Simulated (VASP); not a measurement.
# Ge5H2 in VASP: single point with LDA

Aim: the single point of Ge5H2 with LDA.

Program: VASP 6.6.1. These are calculated values, not measurements. Logs are shortened: lines on timing, memory, paths and dates and some standing lists are left out, and cuts for length are marked.

## Step 1: The cell of the first run

The cell holds a slab with vacuum, 7 atoms: a = 3.975 Å, b = 3.975 Å, c = 23.534 Å, α = 90.00°, β = 90.00°, γ = 90.00°.

## Step 2: Single point, LDA

Input file INCAR:

```
ALGO     = Normal         # electronic algorithm
DIPOL    = 0.5 0.5 0.474
EDIFF    = 1E-6           # SCF threshold, eV
ENCUT    = 520            # plane-wave cutoff, eV
IDIPOL   = 3            
ISIF     = 2              # what is computed and relaxed
ISMEAR   = 0              # smearing method
LASPH    = T              # aspherical terms in the spheres
LCHARG   = F              # write CHGCAR
LDIPOL   = T            
LREAL    = F              # projectors in reciprocal space
LWAVE    = F              # write WAVECAR
NBANDS   = 45             # bands
NELM     = 80             # most SCF steps
PREC     = Accurate       # precision mode
SIGMA    = 0.1            # smearing width, eV
```

Input file KPOINTS:

```
k-points
0
Gamma
  7 7 1
```

Input file POSCAR:

```
Ge5H2
1.0
    3.9752274049      0.0000000000      0.0000000000
    0.0000000000      3.9752274049      0.0000000000
    0.0000000000      0.0000000000     23.5341125095
H Ge
2 5
Direct
    0.5000000000      0.8245273461      0.3611778433
    0.5000000000      0.1754726539      0.3611778433
    0.5000000000      0.5000000000      0.3999425088
    0.0000000000      0.5000000000      0.4596624208
    0.0000000000      0.0000000000      0.5195957038
    0.5000000000      0.0000000000      0.5789343991
    0.5000000000      0.5000000000      0.6407105678
```

Potentials or basis: VASP PAW LDA potentials, release 64 (H, Ge_d).

Command:

```sh
cat potpaw_LDA.64/H/POTCAR potpaw_LDA.64/Ge_d/POTCAR > POTCAR
mpirun -np 1 vasp_std > vasp.out
```

OUTCAR:

```text
EDIFF = 1E-6
   ENCUT = 520
   ISIF = 2
   ISMEAR = 0
   LASPH = T
   LREAL = F
   NELM = 80
   PREC = Accurate

 ion  position               nearest neighbor table
   1  0.500  0.825  0.361-   3 1.58
   2  0.500  0.175  0.361-   3 1.58
   3  0.500  0.500  0.400-   1 1.58   2 1.58   4 2.43   4 2.43
   4  0.000  0.500  0.460-   3 2.43   3 2.43   5 2.44   5 2.44
   5  0.000  0.000  0.520-   6 2.43   6 2.43   4 2.44   4 2.44
   6  0.500  0.000  0.579-   5 2.43   5 2.43   7 2.46   7 2.46
   7  0.500  0.500  0.641-   6 2.46   6 2.46

  LATTYP: Found a simple tetragonal cell.
 ALAT       =     3.9752274049
 C/A-ratio  =     5.9201927619

  Lattice vectors:

 A1 = (   3.9752274049,   0.0000000000,   0.0000000000)
 A2 = (   0.0000000000,   3.9752274049,   0.0000000000)
 A3 = (   0.0000000000,   0.0000000000,  23.5341125095)

Analysis of symmetry for initial positions (statically):
=====================================================================
 Subroutine PRICEL returns:
 Original cell was already a primitive cell.

 Routine SETGRP: Setting up the symmetry group for a
 simple tetragonal supercell.

 Subroutine GETGRP returns: Found  4 space group operations
 (whereof  4 operations were pure point group operations)
 out of a pool of 16 trial point group operations.

The static configuration has the point symmetry C_2v.

Analysis of symmetry for dynamics (positions and initial velocities):
=====================================================================
 Subroutine PRICEL returns:
 Original cell was already a primitive cell.

 Routine SETGRP: Setting up the symmetry group for a
 simple tetragonal supercell.

 Subroutine GETGRP returns: Found  4 space group operations
 (whereof  4 operations were pure point group operations)
 out of a pool of 16 trial point group operations.

The dynamic configuration has the point symmetry C_2v.

 Subroutine INISYM returns: Found  4 space group operations
 (whereof  4 operations are pure point group operations),
 and found     1 'primitive' translations

----------------------------------------------------------------------------------------

                                     Primitive cell

  volume of cell :     371.8962

  direct lattice vectors                    reciprocal lattice vectors
     3.975227405  0.000000000  0.000000000     0.251557936  0.000000000  0.000000000
     0.000000000  3.975227405  0.000000000     0.000000000  0.251557936  0.000000000
     0.000000000  0.000000000 23.534112510     0.000000000  0.000000000  0.042491511

  length of vectors
     3.975227405  3.975227405 23.534112510     0.251557936  0.251557936  0.042491511

  position of ions in fractional coordinates (direct lattice)
     0.500000000  0.824527346  0.361177843
     0.500000000  0.175472654  0.361177843
     0.500000000  0.500000000  0.399942509
     0.000000000  0.500000000  0.459662421
     0.000000000  0.000000000  0.519595704
     0.500000000  0.000000000  0.578934399
     0.500000000  0.500000000  0.640710568

  ion indices of the primitive-cell ions
   primitive index   ion index
                 1           1
                 2           2
                 3           3
                 4           4
                 5           5
                 6           6
                 7           7

----------------------------------------------------------------------------------------

 KPOINTS: k-points

Automatic generation of k-mesh.
 Grid dimensions read from file:
 generate k-points for:    7    7    1

 Generating k-lattice:

  Cartesian coordinates                     Fractional coordinates (reciprocal lattice)
     0.035936848  0.000000000  0.000000000     0.142857143  0.000000000  0.000000000
     0.000000000  0.035936848  0.000000000     0.000000000  0.142857143  0.000000000
     0.000000000  0.000000000  0.042491511     0.000000000  0.000000000  1.000000000

  Length of vectors
     0.035936848  0.035936848  0.042491511

  Shift w.r.t. Gamma in fractional coordinates (k-lattice)
     0.000000000  0.000000000  0.000000000

 Subroutine IBZKPT returns following result:
 ===========================================

 Found     16 irreducible k-points:

 Following reciprocal coordinates:
            Coordinates               Weight
  0.000000  0.000000  0.000000      1.000000
  0.142857  0.000000  0.000000      2.000000
  0.000000  0.142857  0.000000      2.000000
  0.285714  0.000000  0.000000      2.000000
  0.000000  0.285714  0.000000      2.000000
  0.428571  0.000000  0.000000      2.000000
[... 8 lines left out ...]
 -0.285714  0.428571  0.000000      4.000000
  0.428571  0.428571  0.000000      4.000000
   k-points           NKPTS =     16   k-points in BZ     NKDIM =     16   number of bands    NBANDS=     45
   number of dos      NEDOS =    301   number of ions     NIONS =      7
   total plane-waves  NPLWV = 162000
   dimension x,y,z NGX =    30 NGY =   30 NGZ =  180
   dimension x,y,z NGXF=    60 NGYF=   60 NGZF=  360
   ions per type =               2   5
   NGX,Y,Z   is equivalent  to a cutoff of  12.55, 12.55, 12.72 a.u.
   NGXF,Y,Z  is equivalent  to a cutoff of  25.09, 25.09, 25.43 a.u.
 SYSTEM =  unknown system
   PREC   = accura    normal or accurate (medium, high low for compatibility)
   ISTART =      0    job   : 0-new  1-cont  2-samecut
   ICHARG =      2    charge: 1-file 2-atom 10-const
   ISPIN  =      1    spin polarized calculation?
   LNONCOLLINEAR =      F non collinear calculations
   LSORBIT =      F    spin-orbit coupling
   LASPH  =      T    aspherical Exc in radial PAW
   ENCUT  =  520.0 eV  38.22 Ry    6.18 a.u.   7.39  7.39 43.76*2*pi/ulx,y,z
   NELM   =     80;   NELMIN=  2; NELMDL= -5     # of ELM steps
   EDIFF  = 0.1E-05   stopping-criterion for ELM
   LREAL  =      F    real-space projection
   EDIFFG = 0.1E-04   stopping-criterion for IOM
   NSW    =      0    number of steps for IOM
   IBRION =     -1    ionic relax: 0-MD 1-quasi-New 2-CG
   NFREE  =      0    steps in history (QN), initial steepest desc. (CG)
   ISIF   =      2    stress and relaxation
   ISYM   =      2    0-nonsym 1-usesym 2-fastsym
   POTIM  = 0.5000    time-step for ionic-motion
   TEBEG  =    0.0;   TEEND  =   0.0 temperature during run
   PSTRESS=    0.0 pullay stress
   NELECT =      72.0000    total number of electrons
   NUPDOWN=      -1.0000    fix difference up-down
   EMIN   =  10.00;   EMAX   =-10.00  energy-range for DOS
   EFERMI =   0.00;   METHOD = LEGACY
   ISMEAR =     0;   SIGMA  =   0.10  broadening in eV -4-tet -1-fermi 0-gaus
   EFERMI_NEDOS =   21; number of points for ismear=-14 and -15
   IALGO  =     38    algorithm
   IMIX   =      4    mixing-type and parameters
     AMIX     =   0.40;   BMIX     =  1.00
     AMIX_MAG =   1.60;   BMIX_MAG =  1.00
  volume/ion in A,a.u.               =      53.13       358.53
  Fermi-wavevector in a.u.,A,eV,Ry     =   0.947062  1.789688 12.203424  0.896926
  Thomas-Fermi vector in A             =   2.075119
   LORBIT       =      0    0 simple, 1 ext, 2 COOP (PROOUT), +10 PAW based schemes
   GGA     = CA    functional components
   LHFCALC =     F    Hartree Fock is set to
   AEXX    =    0.0000 exact exchange contribution
   IVDW    =     0    specifies the selected vdW correction
   LEPSILON=     F    determine dielectric tensor
   LRPA    =     F    only Hartree local field effects (RPA)
 non-spin polarized calculation
 Gauss-broadening in eV      SIGMA  =   0.10
  energy-cutoff  :      520.00
  volume of cell :      371.90
 maximum number of plane-waves:     10071
 NGX is ok and might be reduce to    30

 dipolmoment           0.000000      0.000000     -0.100705 electrons x Angstroem

 number of electron      71.9999986 magnetization

 dipolmoment           0.000000      0.000000      0.058480 electrons x Angstroem

 Free energy of the ion-electron system (eV)
  ---------------------------------------------------
  ext. energy  EPLUGINS =         0.00000000
  ---------------------------------------------------
  free energy    TOTEN  =       -30.42142213 eV

  energy without entropy =      -30.40875592  energy(sigma->0) =      -30.41508902

 E-fermi :  -2.1433     XC(G=0):  -4.0219

 val. band max:       -2.2232575431   @ k =   0.2857   0.1429   0.0000
 cond. band min:      -2.1301039430   @ k =   0.1429   0.0000   0.0000
 fundamental gap:      0.0931536001
 Fermi energy:        -2.1433345272

 k-point     1 :       0.0000    0.0000    0.0000
  band No.  band energies     occupation
      1     -26.6255      2.00000
      2     -26.5558      2.00000
      3     -26.5545      2.00000
      4     -26.5456      2.00000
      5     -26.5192      2.00000
      6     -26.5046      2.00000
[... 37 lines left out ...]
     44       2.2653      0.00000
     45       2.8699      0.00000

 k-point     2 :       0.1429    0.0000    0.0000
  band No.  band energies     occupation
      1     -26.6262      2.00000
      2     -26.5691      2.00000
      3     -26.5449      2.00000
      4     -26.5426      2.00000
      5     -26.5173      2.00000
      6     -26.5047      2.00000
[... 37 lines left out ...]
     44       2.3422      0.00000
     45       2.8593      0.00000

 k-point     3 :       0.0000    0.1429    0.0000
  band No.  band energies     occupation
      1     -26.6292      2.00000
      2     -26.5578      2.00000
      3     -26.5554      2.00000
      4     -26.5314      2.00000
      5     -26.5302      2.00000
      6     -26.4900      2.00000
[... 37 lines left out ...]
     44       2.6733      0.00000
     45       2.8181      0.00000

 k-point     4 :       0.2857    0.0000    0.0000
  band No.  band energies     occupation
      1     -26.6277      2.00000
      2     -26.5766      2.00000
      3     -26.5400      2.00000
      4     -26.5384      2.00000
      5     -26.5125      2.00000
      6     -26.5050      2.00000
[... 517 lines left out ...]
     44       3.9821      0.00000
     45       4.2840      0.00000

 k-point    15 :      -0.2857    0.4286    0.0000
  band No.  band energies     occupation
      1     -26.6198      2.00000
      2     -26.5969      2.00000
      3     -26.5556      2.00000
      4     -26.5427      2.00000
      5     -26.4812      2.00000
      6     -26.4523      2.00000
[... 37 lines left out ...]
     44       3.7512      0.00000
     45       4.6290      0.00000

 k-point    16 :       0.4286    0.4286    0.0000
  band No.  band energies     occupation
      1     -26.6220      2.00000
      2     -26.5996      2.00000
      3     -26.5507      2.00000
      4     -26.5364      2.00000
      5     -26.4807      2.00000
      6     -26.4484      2.00000
[... 37 lines left out ...]
     44       3.9646      0.00000
     45       4.2336      0.00000

------------------------ aborting loop because EDIFF is reached ----------------------------------------

 vacuum level on the upper side and lower side of the slab       (xc-potential included)         0.240        -0.425

  FORCE on cell =-STRESS in cart. coord.  units (eV):
  Direction    XX          YY          ZZ          XY          YZ          ZX
  --------------------------------------------------------------------------------------
  -------------------------------------------------------------------------------------
  Total       -1.9770537      0.5143217     -0.5506733      0.0000000      0.0000000      0.0000000
  in kB       -8.5174043      2.2157649     -2.3723720      0.0000000      0.0000000      0.0000000
  external PRESSURE =      -2.8913372 kB  Pullay stress =       0.0000000 kB

 VOLUME and BASIS-vectors are now :
 -----------------------------------------------------------------------------
  energy-cutoff  :      520.00
  volume of cell :      371.90
      direct lattice vectors                 reciprocal lattice vectors
     3.975227405  0.000000000  0.000000000     0.251557936  0.000000000  0.000000000
     0.000000000  3.975227405  0.000000000     0.000000000  0.251557936  0.000000000
     0.000000000  0.000000000 23.534112510     0.000000000  0.000000000  0.042491511

 POSITION                                       TOTAL-FORCE (eV/Angst)
 -----------------------------------------------------------------------------------
      1.98761      3.27768      8.50000         0.000000     -0.428443      0.165962
      1.98761      0.69754      8.50000         0.000000      0.428443      0.165962
      1.98761      1.98761      9.41229         0.000000     -0.000000     -0.120127
      0.00000      1.98761     10.81775         0.000000     -0.000000     -0.244888
      0.00000      0.00000     12.22822         0.000000     -0.000000      0.015472
      1.98761      0.00000     13.62471         0.000000     -0.000000     -0.008919
      1.98761      1.98761     15.07855         0.000000     -0.000000      0.026538
 -----------------------------------------------------------------------------------
    total drift:                                0.000000      0.000000      0.000127

  FREE ENERGIE OF THE ION-ELECTRON SYSTEM (eV)
  ---------------------------------------------------
  free  energy   TOTEN  =       -30.4214221265 eV

  energy  without entropy=      -30.4087559227  energy(sigma->0) =      -30.41508902

 vacuum level on the upper side and lower side of the slab         3.188         2.514
```

It took 4.4 min on 1 thread of Intel Xeon 6975P-C (Granite Rapids), shared host; peak memory 0.43 GiB.

What came out:

| Item | Value |
| --- | --- |
| Free energy | -30.4214 eV |
| Largest force | 0.459 eV/Å |
| Band gap on the k mesh | zero (bands 36 and 37 overlap by 0.43 eV) |

Forces in eV/Å, atoms in the order of the input:
```
H    0.000 -0.428  0.166
H    0.000  0.428  0.166
Ge   0.000  0.000 -0.120
Ge   0.000  0.000 -0.245
Ge   0.000  0.000  0.015
Ge   0.000  0.000 -0.009
Ge   0.000  0.000  0.027
```

Levels at points of the mesh, in eV from the Fermi level:
| k point | band 34 | band 35 | band 36 | band 37 | band 38 | band 39 |
| --- | --- | --- | --- | --- | --- | --- |
| (0.00, 0.00, 0.00) | -0.60 | -0.38 | 0.04 | 1.53 | 1.71 | 2.11 |

The gap in the log of VASP goes by the Fermi energy; the results here count the filled bands.